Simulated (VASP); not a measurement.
# HfN (I4/mmm) in VASP: a series of runs

Runs on HfN. Level: r2SCAN. Tasks: single point.

Everything below comes from runs of VASP 6.6.1. Logs are shortened: lines on timing, memory, paths and dates and some standing lists are left out, and cuts for length are marked.

### 1 The cell of the first run

Symmetry: I4/mmm, No. 139, tetragonal system. The conventional cell has a = 3.285 Å, b = 3.285 Å, c = 4.274 Å, α = 90.00°, β = 90.00°, γ = 90.00°. Within 2.8 Å of Hf (site symmetry 4/mmm) lie 6 N at 2.14 to 2.32 Å. N (site symmetry 4/mmm) has 6 Hf at 2.14 to 2.32 Å within 2.8 Å.

### 2 Single point, r2SCAN

POSCAR

```
HfN
1.0
    0.0000000000      2.3226670296      2.1368536672
    2.3226670296      0.0000000000      2.1368536672
    2.3226670296      2.3226670296      0.0000000000
Hf N
1 1
Direct
    0.0000000000      0.0000000000      0.0000000000
    0.5000000000      0.5000000000      0.5000000000
```

INCAR.step1

```
PREC = Accurate
ENCUT = 520
ISMEAR = 0
SIGMA = 0.15
LREAL = False
LASPH = True
NELM = 60
NBANDS = 14
GGA = PE
ALGO = Normal
EDIFF = 1E-4
LWAVE = True
LCHARG = False
```

INCAR.step2

```
PREC = Accurate
ENCUT = 520
EDIFF = 1E-7
ISMEAR = 0
SIGMA = 0.15
LREAL = False
LASPH = True
NELM = 60
ALGO = Normal
ISIF = 2
LWAVE = False
LCHARG = False
METAGGA = R2SCAN
LMIXTAU = True
NBANDS = 14
ISTART = 1
```

KPOINTS

```
regular mesh
0
Gamma
  20 20 20
```

Potentials or basis: VASP PAW PBE potentials, release 64 (Hf_pv, N).

Started as:

```console
$ cat potpaw_PBE.64/Hf_pv/POTCAR potpaw_PBE.64/N/POTCAR > POTCAR
$ cp INCAR.step1 INCAR
$ mpirun -np 1 vasp_std > vasp.out
$ cp INCAR.step2 INCAR
$ mpirun -np 1 vasp_std > vasp.out
```

OUTCAR:

```text
PREC = Accurate
   ENCUT = 520
   EDIFF = 1E-7
   ISMEAR = 0
   LREAL = False
   LASPH = True
   NELM = 60
   ISIF = 2
   METAGGA = R2SCAN
   ISTART = 1

 ion  position               nearest neighbor table
   1  0.000  0.000  0.000-   2 2.14   2 2.14   2 2.32   2 2.32   2 2.32   2 2.32
   2  0.500  0.500  0.500-   1 2.14   1 2.14   1 2.32   1 2.32   1 2.32   1 2.32

  LATTYP: Found a body centered tetragonal cell.
 ALAT       =     3.2847472141
 C/A-ratio  =     1.3010764774

  Lattice vectors:

 A1 = (   0.0000000000,  -2.3226670296,  -2.1368536672)
 A2 = (   0.0000000000,   2.3226670296,  -2.1368536672)
 A3 = (   2.3226670296,   0.0000000000,   2.1368536672)

Analysis of symmetry for initial positions (statically):
=====================================================================
 Subroutine PRICEL returns:
 Original cell was already a primitive cell.

 Routine SETGRP: Setting up the symmetry group for a
 body centered tetragonal supercell.

 Subroutine GETGRP returns: Found 16 space group operations
 (whereof 16 operations were pure point group operations)
 out of a pool of 16 trial point group operations.

The static configuration has the point symmetry D_4h.

Analysis of symmetry for dynamics (positions and initial velocities):
=====================================================================
 Subroutine PRICEL returns:
 Original cell was already a primitive cell.

 Routine SETGRP: Setting up the symmetry group for a
 body centered tetragonal supercell.

 Subroutine GETGRP returns: Found 16 space group operations
 (whereof 16 operations were pure point group operations)
 out of a pool of 16 trial point group operations.

The dynamic configuration has the point symmetry D_4h.

 Subroutine INISYM returns: Found 16 space group operations
 (whereof 16 operations are pure point group operations),
 and found     1 'primitive' translations

----------------------------------------------------------------------------------------

                                     Primitive cell

  volume of cell :      23.0557

  direct lattice vectors                    reciprocal lattice vectors
     0.000000000  2.322667030  2.136853667    -0.215269771  0.215269771  0.233988882
     2.322667030  0.000000000  2.136853667     0.215269771 -0.215269771  0.233988882
     2.322667030  2.322667030  0.000000000     0.215269771  0.215269771 -0.233988882

  length of vectors
     3.156093428  3.156093428  3.284747214     0.383969980  0.383969980  0.383969980

  position of ions in fractional coordinates (direct lattice)
     0.000000000  0.000000000  0.000000000
     0.500000000  0.500000000  0.500000000

  ion indices of the primitive-cell ions
   primitive index   ion index
                 1           1
                 2           2

----------------------------------------------------------------------------------------

 KPOINTS: regular mesh

Automatic generation of k-mesh.
 Grid dimensions read from file:
 generate k-points for:   20   20   20

 Generating k-lattice:

  Cartesian coordinates                     Fractional coordinates (reciprocal lattice)
    -0.010763489  0.010763489  0.011699444     0.050000000  0.000000000  0.000000000
     0.010763489 -0.010763489  0.011699444     0.000000000  0.050000000  0.000000000
     0.010763489  0.010763489 -0.011699444     0.000000000  0.000000000  0.050000000

  Length of vectors
     0.019198499  0.019198499  0.019198499

  Shift w.r.t. Gamma in fractional coordinates (k-lattice)
     0.000000000  0.000000000  0.000000000

 Subroutine IBZKPT returns following result:
 ===========================================

 Found    641 irreducible k-points:

 Following reciprocal coordinates:
            Coordinates               Weight
  0.000000  0.000000  0.000000      1.000000
  0.050000 -0.000000  0.000000      8.000000
  0.100000 -0.000000  0.000000      8.000000
  0.150000  0.000000  0.000000      8.000000
  0.200000 -0.000000  0.000000      8.000000
  0.250000 -0.000000  0.000000      8.000000
[... 16 lines left out ...]
 -0.400000  0.050000  0.000000      8.000000
 -0.350000  0.050000  0.000000      8.000000
 [... further k-points ...]
   k-points           NKPTS =    641   k-points in BZ     NKDIM =    641   number of bands    NBANDS=     14
   number of dos      NEDOS =    301   number of ions     NIONS =      2
   total plane-waves  NPLWV =  13824
   dimension x,y,z NGX =    24 NGY =   24 NGZ =   24
   dimension x,y,z NGXF=    48 NGYF=   48 NGZF=   48
   ions per type =               1   1
   NGX,Y,Z   is equivalent  to a cutoff of  12.64, 12.64, 12.15 a.u.
   NGXF,Y,Z  is equivalent  to a cutoff of  25.28, 25.28, 24.29 a.u.
 SYSTEM =  unknown system
   PREC   = accura    normal or accurate (medium, high low for compatibility)
   ISTART =      1    job   : 0-new  1-cont  2-samecut
   ICHARG =      0    charge: 1-file 2-atom 10-const
   ISPIN  =      1    spin polarized calculation?
   LNONCOLLINEAR =      F non collinear calculations
   LSORBIT =      F    spin-orbit coupling
   LASPH  =      T    aspherical Exc in radial PAW
   ENCUT  =  520.0 eV  38.22 Ry    6.18 a.u.   5.87  5.87  6.11*2*pi/ulx,y,z
   NELM   =     60;   NELMIN=  2; NELMDL=  0     # of ELM steps
   EDIFF  = 0.1E-06   stopping-criterion for ELM
   LREAL  =      F    real-space projection
   EDIFFG = 0.1E-05   stopping-criterion for IOM
   NSW    =      0    number of steps for IOM
   IBRION =     -1    ionic relax: 0-MD 1-quasi-New 2-CG
   NFREE  =      0    steps in history (QN), initial steepest desc. (CG)
   ISIF   =      2    stress and relaxation
   ISYM   =      2    0-nonsym 1-usesym 2-fastsym
   POTIM  = 0.5000    time-step for ionic-motion
   TEBEG  =    0.0;   TEEND  =   0.0 temperature during run
   PSTRESS=    0.0 pullay stress
   NELECT =      15.0000    total number of electrons
   NUPDOWN=      -1.0000    fix difference up-down
   EMIN   =  10.00;   EMAX   =-10.00  energy-range for DOS
   EFERMI =   0.00;   METHOD = LEGACY
   ISMEAR =     0;   SIGMA  =   0.15  broadening in eV -4-tet -1-fermi 0-gaus
   EFERMI_NEDOS =   21; number of points for ismear=-14 and -15
   IALGO  =     38    algorithm
   IMIX   =      4    mixing-type and parameters
     AMIX     =   0.40;   BMIX     =  1.00
     AMIX_MAG =   1.60;   BMIX_MAG =  1.00
  volume/ion in A,a.u.               =      11.53        77.79
  Fermi-wavevector in a.u.,A,eV,Ry     =   1.418553  2.680677 27.378918  2.012294
  Thomas-Fermi vector in A             =   2.539667
   LORBIT       =      0    0 simple, 1 ext, 2 COOP (PROOUT), +10 PAW based schemes
   METAGGA = R2SCAN    functional components
   LHFCALC =     F    Hartree Fock is set to
   AEXX    =    0.0000 exact exchange contribution
   IVDW    =     0    specifies the selected vdW correction
   LEPSILON=     F    determine dielectric tensor
   LRPA    =     F    only Hartree local field effects (RPA)
 non-spin polarized calculation
 Gauss-broadening in eV      SIGMA  =   0.15
  energy-cutoff  :      520.00
  volume of cell :       23.06
 maximum number of plane-waves:       640
   NGX = 11   NGY = 11   NGZ = 13

 number of electron      15.0000000 magnetization

 Free energy of the ion-electron system (eV)
  ---------------------------------------------------
  ext. energy  EPLUGINS =         0.00000000
  ---------------------------------------------------
  free energy    TOTEN  =       -58.05924899 eV

  energy without entropy =      -58.05332321  energy(sigma->0) =      -58.05628610

 E-fermi :   8.5612     XC(G=0): -13.5490

 val. band max:        8.5526991510   @ k =   0.4500   0.2000   0.1000
 cond. band min:       8.5686437709   @ k =  -0.4000   0.3000   0.1000
 fundamental gap:      0.0159446200
 Fermi energy:         8.5611794640

 k-point     1 :       0.0000    0.0000    0.0000
  band No.  band energies     occupation
      1     -23.9968      2.00000
      2     -23.9968      2.00000
      3     -23.9348      2.00000
      4     -10.1968      2.00000
      5       4.9674      2.00000
      6       4.9674      2.00000
      7       5.4205      2.00000
      8       7.9317      2.00000
      9       7.9317      2.00000
     10       8.8630      0.00444
     11       9.2603      0.00000
     12       9.9360      0.00000
     13      12.6574      0.00000
     14      18.6526      0.00000

 k-point     2 :       0.0500   -0.0000    0.0000
  band No.  band energies     occupation
      1     -24.0148      2.00000
      2     -24.0002      2.00000
      3     -23.9441      2.00000
      4     -10.1372      2.00000
      5       4.7263      2.00000
      6       4.8094      2.00000
      7       5.2351      2.00000
      8       8.0344      2.00000
      9       8.0425      2.00000
     10       8.9032      0.00126
     11       9.4818      0.00000
     12      10.1234      0.00000
     13      12.8494      0.00000
     14      18.8548      0.00000

 k-point     3 :       0.1000   -0.0000    0.0000
  band No.  band energies     occupation
      1     -24.0819      2.00000
      2     -24.0103      2.00000
      3     -23.9557      2.00000
      4      -9.9632      2.00000
      5       4.1159      2.00000
      6       4.4169      2.00000
      7       4.7882      2.00000
      8       8.2621      1.99519
      9       8.3342      1.96764
     10       9.0098      0.00002
     11      10.0754      0.00000
     12      10.6404      0.00000
     13      13.3777      0.00000
     14      19.4298      0.00000
[... 324 lines left out ...]
 k-point    23 :      -0.4000    0.0500    0.0000
  band No.  band energies     occupation
      1     -24.8793      2.00000
      2     -24.1251      2.00000
      3     -24.0076      2.00000
      4      -7.7596      2.00000
      5      -0.3780      2.00000
      6       1.9454      2.00000
      7       2.1501      2.00000
      8      10.9032      0.00000
      9      11.7905      0.00000
     10      11.9206      0.00000
     11      14.0913      0.00000
     12      16.2967      0.00000
     13      17.4336      0.00000
     14      19.5739      0.00000

 k-point    24 :      -0.3500    0.0500    0.0000
  band No.  band energies     occupation
      1     -24.7866      2.00000
      2     -24.1078      2.00000
      3     -24.0079      2.00000
      4      -8.0844      2.00000
      5       0.0815      2.00000
      6       2.1279      2.00000
      7       2.4624      2.00000
      8      10.1891      0.00000
      9      11.2091      0.00000
     10      11.5967      0.00000
     11      14.1404      0.00000
     12      15.6765      0.00000
     13      16.8202      0.00000
     14      19.5741      0.00000

 [... further k-points ...]

------------------------ aborting loop because EDIFF is reached ----------------------------------------

  FORCE on cell =-STRESS in cart. coord.  units (eV):
  Direction    XX          YY          ZZ          XY          YZ          ZX
  --------------------------------------------------------------------------------------
  -------------------------------------------------------------------------------------
  Total       -1.7704482     -1.7704482      5.0597323      0.0000000     -0.0000000      0.0000000
  in kB     -123.0311571   -123.0311571    351.6085576      0.0000000     -0.0000000      0.0000000
  external PRESSURE =      35.1820812 kB  Pullay stress =       0.0000000 kB

 VOLUME and BASIS-vectors are now :
 -----------------------------------------------------------------------------
  energy-cutoff  :      520.00
  volume of cell :       23.06
      direct lattice vectors                 reciprocal lattice vectors
     0.000000000  2.322667030  2.136853667    -0.215269771  0.215269771  0.233988882
     2.322667030  0.000000000  2.136853667     0.215269771 -0.215269771  0.233988882
     2.322667030  2.322667030  0.000000000     0.215269771  0.215269771 -0.233988882

 POSITION                                       TOTAL-FORCE (eV/Angst)
 -----------------------------------------------------------------------------------
      0.00000      0.00000      0.00000        -0.000000      0.000000      0.000000
      2.32267      2.32267      2.13685         0.000000     -0.000000      0.000000
 -----------------------------------------------------------------------------------
    total drift:                                0.000000     -0.000000     -0.000000

  FREE ENERGIE OF THE ION-ELECTRON SYSTEM (eV)
  ---------------------------------------------------
  free  energy   TOTEN  =       -58.0592489921 eV

  energy  without entropy=      -58.0533232064  energy(sigma->0) =      -58.05628610
```

Run time: 7.5 min. Hardware: 1 thread of Intel Xeon Platinum 8259CL at 2.50GHz (Skylake/Cascade Lake), shared host; peak memory 0.33 GiB.

Results:

```yaml
Free_energy: -58.0592 eV
Pressure: 3.5 GPa
Band_gap_on_the_k_mesh: zero (an odd number of electrons rules out a gap without spin polarisation)
```

Levels at points of the mesh, in eV from the Fermi level:
```csv
k point,band 6,band 7,band 8,band 9,band 10,band 11
"(0.00, 0.00, 0.00)",-3.59,-3.14,-0.63,-0.63,0.30,0.70
"(0.50, 0.00, 0.00)",-6.76,-6.75,3.15,3.84,4.19,4.50
"(0.50, 0.50, 0.00)",-4.43,-4.43,-4.08,4.20,5.50,5.50
"(0.50, 0.00, 0.50)",-4.21,-3.80,-3.77,3.53,4.95,5.98
```

Caveat: the stress differs along the axes, from -12 to 35 GPa; the PAW data sets were made with another functional, which shifts forces and pressure a little; spin-orbit coupling is left out, which moves the levels of the heavy elements; an odd number of electrons without spin polarisation forces a metal; a magnetic or distorted state may lie lower.

[end of part 1 of 2]
